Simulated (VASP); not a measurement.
# K (P6_3/mmc) in VASP: notebook

K is run at these levels: PBEsol; tasks: single point.

Program: VASP 6.6.1. These are calculated values, not measurements. Logs are shortened: lines on timing, memory, paths and dates and some standing lists are left out, and cuts for length are marked.

## (1) The cell of the first run

Symmetry: P6_3/mmc, No. 194, hexagonal system. Conventional cell: a = 4.461 Å, b = 4.461 Å, c = 7.284 Å, α = 90.00°, β = 90.00°, γ = 120.00°. Within 5.8 Å of K (site symmetry -6m2) lie 12 K at 4.46 Å.

This isn't the form of K at room conditions, which is bcc.

## (2) Single point, PBEsol (62.76 Å³/atom)

INCAR

```
SYSTEM = K
PREC     = Accurate       ! precision mode
ENCUT    = 520            ! plane-wave cutoff, eV
EDIFF    = 1E-7           ! SCF threshold, eV
ISMEAR   = -1             ! smearing method
SIGMA    = 0.1            ! smearing width, eV
LREAL    = .False.        ! projectors in reciprocal space
LASPH    = .True.         ! aspherical terms in the spheres
NELM     = 60             ! most SCF steps
ALGO     = Normal         ! electronic algorithm
ISIF     = 2              ! what is computed and relaxed
LWAVE    = .False.        ! write WAVECAR
LCHARG   = .False.        ! write CHGCAR
GGA      = PS             ! functional
NBANDS   = 16             ! bands
```

KPOINTS

```
regular mesh
0
Gamma
  9 9 5
  0 0 0
```

POSCAR

```
K
1.0
    4.4607537237      0.0000000000      0.0000000000
   -2.2303768618      3.8631260447      0.0000000000
    0.0000000000      0.0000000000      7.2844108307
K
2
Direct
    0.3333333333      0.6666666667      0.2500000000
    0.6666666667      0.3333333333      0.7500000000
```

Potentials or basis: VASP PAW PBE potentials, release 64 (K_sv).

Run with:

```sh
$ cat potpaw_PBE.64/K_sv/POTCAR > POTCAR
$ mpirun -np 1 vasp_std > vasp.out
```

OUTCAR:

```text
SYSTEM = K
   PREC = Accurate
   ENCUT = 520
   EDIFF = 1E-7
   ISMEAR = -1
   LREAL = .False.
   LASPH = .True.
   NELM = 60
   ISIF = 2
   GGA = PS

 ion  position               nearest neighbor table
   1  0.333  0.667  0.250-
   2  0.667  0.333  0.750-

  LATTYP: Found a hexagonal cell.
 ALAT       =     4.4607537237
 C/A-ratio  =     1.6330000000

  Lattice vectors:

 A1 = (   4.4607537237,   0.0000000000,   0.0000000000)
 A2 = (  -2.2303768618,   3.8631260447,   0.0000000000)
 A3 = (   0.0000000000,   0.0000000000,   7.2844108307)

Analysis of symmetry for initial positions (statically):
=====================================================================
 Subroutine PRICEL returns:
 Original cell was already a primitive cell.

 Routine SETGRP: Setting up the symmetry group for a
 hexagonal supercell.

 Subroutine GETGRP returns: Found 24 space group operations
 (whereof 12 operations were pure point group operations)
 out of a pool of 24 trial point group operations.

The static configuration has the point symmetry D_3d.
 The point group associated with its full space group is D_6h.

Analysis of symmetry for dynamics (positions and initial velocities):
=====================================================================
 Subroutine PRICEL returns:
 Original cell was already a primitive cell.

 Routine SETGRP: Setting up the symmetry group for a
 hexagonal supercell.

 Subroutine GETGRP returns: Found 24 space group operations
 (whereof 12 operations were pure point group operations)
 out of a pool of 24 trial point group operations.

The dynamic configuration has the point symmetry D_3d.
 The point group associated with its full space group is D_6h.

 Subroutine INISYM returns: Found 24 space group operations
 (whereof 12 operations are pure point group operations),
 and found     1 'primitive' translations

----------------------------------------------------------------------------------------

                                     Primitive cell

  volume of cell :     125.5283

  direct lattice vectors                    reciprocal lattice vectors
     4.460753724  0.000000000  0.000000000     0.224177361  0.129428860  0.000000000
    -2.230376862  3.863126045  0.000000000     0.000000000  0.258857720  0.000000000
     0.000000000  0.000000000  7.284410831     0.000000000  0.000000000  0.137279462

  length of vectors
     4.460753724  4.460753724  7.284410831     0.258857720  0.258857720  0.137279462

  position of ions in fractional coordinates (direct lattice)
     0.333333333  0.666666667  0.250000000
     0.666666667  0.333333333  0.750000000

  ion indices of the primitive-cell ions
   primitive index   ion index
                 1           1
                 2           2

----------------------------------------------------------------------------------------

 KPOINTS: regular mesh

Automatic generation of k-mesh.
 Grid dimensions read from file:
 generate k-points for:    9    9    5

 Generating k-lattice:

  Cartesian coordinates                     Fractional coordinates (reciprocal lattice)
     0.024908596  0.014380984  0.000000000     0.111111111  0.000000000  0.000000000
     0.000000000  0.028761969  0.000000000     0.000000000  0.111111111  0.000000000
     0.000000000  0.000000000  0.027455892     0.000000000  0.000000000  0.200000000

  Length of vectors
     0.028761969  0.028761969  0.027455892

  Shift w.r.t. Gamma in fractional coordinates (k-lattice)
     0.000000000  0.000000000  0.000000000

 Subroutine IBZKPT returns following result:
 ===========================================

 Found     36 irreducible k-points:

 Following reciprocal coordinates:
            Coordinates               Weight
  0.000000  0.000000  0.000000      1.000000
  0.111111 -0.000000  0.000000      6.000000
  0.222222 -0.000000  0.000000      6.000000
  0.333333 -0.000000  0.000000      6.000000
  0.444444 -0.000000  0.000000      6.000000
  0.111111  0.111111  0.000000      6.000000
[... 16 lines left out ...]
  0.333333  0.222222  0.200000     24.000000
  0.333333  0.333333  0.200000      4.000000
 [... further k-points ...]
   k-points           NKPTS =     36   k-points in BZ     NKDIM =     36   number of bands    NBANDS=     16
   number of dos      NEDOS =    301   number of ions     NIONS =      2
   total plane-waves  NPLWV =  69984
   dimension x,y,z NGX =    36 NGY =   36 NGZ =   54
   dimension x,y,z NGXF=    72 NGYF=   72 NGZF=  108
   ions per type =               2
   NGX,Y,Z   is equivalent  to a cutoff of  13.42, 13.42, 12.32 a.u.
   NGXF,Y,Z  is equivalent  to a cutoff of  26.83, 26.83, 24.65 a.u.
 SYSTEM =  K
   PREC   = accura    normal or accurate (medium, high low for compatibility)
   ISTART =      0    job   : 0-new  1-cont  2-samecut
   ICHARG =      2    charge: 1-file 2-atom 10-const
   ISPIN  =      1    spin polarized calculation?
   LNONCOLLINEAR =      F non collinear calculations
   LSORBIT =      F    spin-orbit coupling
   LASPH  =      T    aspherical Exc in radial PAW
   ENCUT  =  520.0 eV  38.22 Ry    6.18 a.u.   8.29  8.29 13.54*2*pi/ulx,y,z
   NELM   =     60;   NELMIN=  2; NELMDL= -5     # of ELM steps
   EDIFF  = 0.1E-06   stopping-criterion for ELM
   LREAL  =      F    real-space projection
   EDIFFG = 0.1E-05   stopping-criterion for IOM
   NSW    =      0    number of steps for IOM
   IBRION =     -1    ionic relax: 0-MD 1-quasi-New 2-CG
   NFREE  =      0    steps in history (QN), initial steepest desc. (CG)
   ISIF   =      2    stress and relaxation
   ISYM   =      2    0-nonsym 1-usesym 2-fastsym
   POTIM  = 0.5000    time-step for ionic-motion
   TEBEG  =    0.0;   TEEND  =   0.0 temperature during run
   PSTRESS=    0.0 pullay stress
   NELECT =      18.0000    total number of electrons
   NUPDOWN=      -1.0000    fix difference up-down
   EMIN   =  10.00;   EMAX   =-10.00  energy-range for DOS
   EFERMI =   0.00;   METHOD = LEGACY
   ISMEAR =    -1;   SIGMA  =   0.10  broadening in eV -4-tet -1-fermi 0-gaus
   EFERMI_NEDOS =   21; number of points for ismear=-14 and -15
   IALGO  =     38    algorithm
   IMIX   =      4    mixing-type and parameters
     AMIX     =   0.40;   BMIX     =  1.00
     AMIX_MAG =   1.60;   BMIX_MAG =  1.00
  volume/ion in A,a.u.               =      62.76       423.55
  Fermi-wavevector in a.u.,A,eV,Ry     =   0.856877  1.619263  9.989917  0.734238
  Thomas-Fermi vector in A             =   1.973845
   LORBIT       =      0    0 simple, 1 ext, 2 COOP (PROOUT), +10 PAW based schemes
   GGA     = PS    functional components
   LHFCALC =     F    Hartree Fock is set to
   AEXX    =    0.0000 exact exchange contribution
   IVDW    =     0    specifies the selected vdW correction
   LEPSILON=     F    determine dielectric tensor
   LRPA    =     F    only Hartree local field effects (RPA)
 non-spin polarized calculation
  energy-cutoff  :      520.00
  volume of cell :      125.53
 maximum number of plane-waves:      3408
 NGX is ok and might be reduce to    36

 number of electron      18.0000002 magnetization

 Free energy of the ion-electron system (eV)
  ---------------------------------------------------
  ext. energy  EPLUGINS =         0.00000000
  ---------------------------------------------------
  free energy    TOTEN  =        -2.26541369 eV

  energy without entropy =       -2.22083834  energy(sigma->0) =       -2.24312601

 E-fermi :   0.2113     XC(G=0):  -6.1072

 val. band max:        0.1082033826   @ k =   0.1111   0.1111   0.2000
 cond. band min:       0.2222266209   @ k =   0.2222  -0.0000   0.2000
 fundamental gap:      0.1140232383
 Fermi energy:         0.2113125375

 k-point     1 :       0.0000    0.0000    0.0000
  band No.  band energies     occupation
      1     -31.6993      2.00000
      2     -31.6912      2.00000
      3     -15.3130      2.00000
      4     -15.2111      2.00000
      5     -15.2111      2.00000
      6     -15.1952      2.00000
[... 8 lines left out ...]
     15       4.8655      0.00000
     16       4.8655      0.00000

 k-point     2 :       0.1111   -0.0000    0.0000
  band No.  band energies     occupation
      1     -31.6985      2.00000
      2     -31.6908      2.00000
      3     -15.3083      2.00000
      4     -15.2216      2.00000
      5     -15.2144      2.00000
      6     -15.2061      2.00000
[... 8 lines left out ...]
     15       4.7819      0.00000
     16       5.0055      0.00000

 k-point     3 :       0.2222   -0.0000    0.0000
  band No.  band energies     occupation
      1     -31.6963      2.00000
      2     -31.6898      2.00000
      3     -15.2954      2.00000
      4     -15.2484      2.00000
      5     -15.2329      2.00000
      6     -15.2225      2.00000
[... 8 lines left out ...]
     15       4.7916      0.00000
     16       4.8080      0.00000

 k-point     4 :       0.3333   -0.0000    0.0000
  band No.  band energies     occupation
      1     -31.6935      2.00000
      2     -31.6889      2.00000
      3     -15.2793      2.00000
      4     -15.2780      2.00000
      5     -15.2623      2.00000
      6     -15.2313      2.00000
[... 8 lines left out ...]
     15       4.5067      0.00000
     16       5.2090      0.00000
[... 324 lines left out ...]
 k-point    22 :       0.2222    0.2222    0.2000
  band No.  band energies     occupation
      1     -31.6919      2.00000
      2     -31.6889      2.00000
      3     -15.2858      2.00000
      4     -15.2794      2.00000
      5     -15.2504      2.00000
      6     -15.2432      2.00000
[... 8 lines left out ...]
     15       3.5320      0.00000
     16       5.2579      0.00000

 k-point    23 :       0.3333    0.2222    0.2000
  band No.  band energies     occupation
      1     -31.6902      2.00000
      2     -31.6887      2.00000
      3     -15.2920      2.00000
      4     -15.2815      2.00000
      5     -15.2597      2.00000
      6     -15.2422      2.00000
[... 8 lines left out ...]
     15       3.6464      0.00000
     16       4.9981      0.00000

 k-point    24 :       0.3333    0.3333    0.2000
  band No.  band energies     occupation
      1     -31.6892      2.00000
      2     -31.6892      2.00000
      3     -15.2797      2.00000
      4     -15.2766      2.00000
      5     -15.2766      2.00000
      6     -15.2511      2.00000
[... 8 lines left out ...]
     15       3.7951      0.00000
     16       5.2091      0.00000

 [... further k-points ...]

------------------------ aborting loop because EDIFF is reached ----------------------------------------

  FORCE on cell =-STRESS in cart. coord.  units (eV):
  Direction    XX          YY          ZZ          XY          YZ          ZX
  --------------------------------------------------------------------------------------
  -------------------------------------------------------------------------------------
  Total        0.4276709      0.4276709      0.4945117      0.0000000      0.0000000      0.0000000
  in kB        5.4585685      5.4585685      6.3116887      0.0000000      0.0000000      0.0000000
  external PRESSURE =       5.7429419 kB  Pullay stress =       0.0000000 kB

 VOLUME and BASIS-vectors are now :
 -----------------------------------------------------------------------------
  energy-cutoff  :      520.00
  volume of cell :      125.53
      direct lattice vectors                 reciprocal lattice vectors
     4.460753724  0.000000000  0.000000000     0.224177361  0.129428860  0.000000000
    -2.230376862  3.863126045  0.000000000     0.000000000  0.258857720  0.000000000
     0.000000000  0.000000000  7.284410831     0.000000000  0.000000000  0.137279462

 POSITION                                       TOTAL-FORCE (eV/Angst)
 -----------------------------------------------------------------------------------
     -0.00000      2.57542      1.82110         0.000000      0.000000      0.000000
      2.23038      1.28771      5.46331        -0.000000      0.000000      0.000000
 -----------------------------------------------------------------------------------
    total drift:                                0.000000     -0.000000      0.000000

  FREE ENERGIE OF THE ION-ELECTRON SYSTEM (eV)
  ---------------------------------------------------
  free  energy   TOTEN  =        -2.2654136853 eV

  energy  without entropy=       -2.2208383443  energy(sigma->0) =       -2.24312601
```

Run time: 42 s. Hardware: 1 thread of Intel Xeon Platinum 8488C (Sapphire Rapids), shared host; peak memory 0.26 GiB.

Results:

* Free energy: -2.2654 eV
* Pressure: 0.6 GPa
* Band gap on the k mesh: zero (bands 9 and 10 overlap by 2.32 eV)

Stress tensor (GPa, compression positive):
```
0.55 0.00 0.00
0.00 0.55 0.00
0.00 0.00 0.63
```

Caveat: the PAW data sets were made with another functional, which shifts forces and pressure a little.

## (3) Single point, PBEsol (65.62 Å³/atom)

This run uses another cell than the first one, of 65.62 Å³/atom.

INCAR

```
SYSTEM = K
PREC = Accurate
ENCUT = 520
EDIFF = 1E-6
ISMEAR = -1
SIGMA = 0.1
LREAL = .False.
LASPH = .True.
NELM = 60
ALGO = Normal
ISIF = 2
LWAVE = .False.
LCHARG = .False.
GGA = PS
NBANDS = 16
```

KPOINTS is that of step 2.

POSCAR

```
K
1.0
    4.5273419546      0.0000000000      0.0000000000
   -2.2636709773      3.9207931443      0.0000000000
    0.0000000000      0.0000000000      7.3931494118
K
2
Direct
    0.3333333333      0.6666666667      0.2500000000
    0.6666666667      0.3333333333      0.7500000000
```

Potentials or basis: VASP PAW PBE potentials, release 64 (K_sv).

Run with:

```sh
$ cat potpaw_PBE.64/K_sv/POTCAR > POTCAR
$ mpirun -np 1 vasp_std > vasp.out
```

Wall time 38 s (1 thread of Intel Xeon Platinum 8488C (Sapphire Rapids), shared host); peak memory 0.26 GiB.

The run converged. Its results:

- Free energy: -2.2822 eV
- Pressure: 0.3 GPa
- Band gap on the k mesh: zero (bands 9 and 10 overlap by 2.29 eV)

Stress tensor (GPa, compression positive):
```
0.31 0.00 0.00
0.00 0.31 0.00
0.00 0.00 0.39
```

Levels at points of the mesh, in eV from the Fermi level:
| k point | band 7 | band 8 | band 9 | band 10 | band 11 | band 12 |
| --- | --- | --- | --- | --- | --- | --- |
| (0.00, 0.00, 0.00) | -15.43 | -15.43 | -2.34 | 0.31 | 0.59 | 4.18 |

Caveat: the PAW data sets were made with another functional, which shifts forces and pressure a little.

## (4) Single point, PBEsol (68.47 Å³/atom)

This run uses another cell than the first one, of 68.47 Å³/atom.

INCAR

```
ALGO = Normal ; EDIFF = 1E-7
ENCUT = 520 ; GGA = PS
ISIF = 2 ; ISMEAR = -1
LASPH = T ; LCHARG = F
LREAL = F ; LWAVE = F
NBANDS = 16 ; NELM = 80
PREC = Accurate ; SIGMA = 0.1
```

KPOINTS

```
k-points
0
Gamma
  9 9 5
```

POSCAR

```
K
1.0
    4.5920270075      0.0000000000      0.0000000000
   -2.2960135037      3.9768120434      0.0000000000
    0.0000000000      0.0000000000      7.4987801032
K
2
Direct
    0.3333333333      0.6666666667      0.2500000000
    0.6666666667      0.3333333333      0.7500000000
```

Run with:

```sh
$ cat potpaw_PBE.64/K_sv/POTCAR > POTCAR
$ mpirun -np 1 vasp_std > vasp.out
```

It took 53 s on 1 thread of Intel Xeon Platinum 8488C (Sapphire Rapids), shared host; peak memory 0.26 GiB.

It converged, with:

| Property | Result |
| --- | --- |
| Free energy | -2.2914 eV |
| Pressure | 0.1 GPa |
| Band gap on the k mesh | zero (bands 9 and 10 overlap by 2.26 eV) |

Levels at points of the mesh, in eV from the Fermi level:
| k point | band 5 | band 6 | band 7 | band 8 | band 9 | band 10 | band 11 | band 12 | band 13 | band 14 |
| --- | --- | --- | --- | --- | --- | --- | --- | --- | --- | --- |
| (0.00, 0.00, 0.00) | -15.47 | -15.46 | -15.46 | -15.46 | -2.27 | 0.31 | 0.57 | 4.14 | 4.14 | 4.22 |

Caveat: the PAW data sets were made with another functional, which shifts forces and pressure a little.

[end of part 1 of 2]

The gap in the log of VASP goes by the Fermi energy; the results here count the filled bands.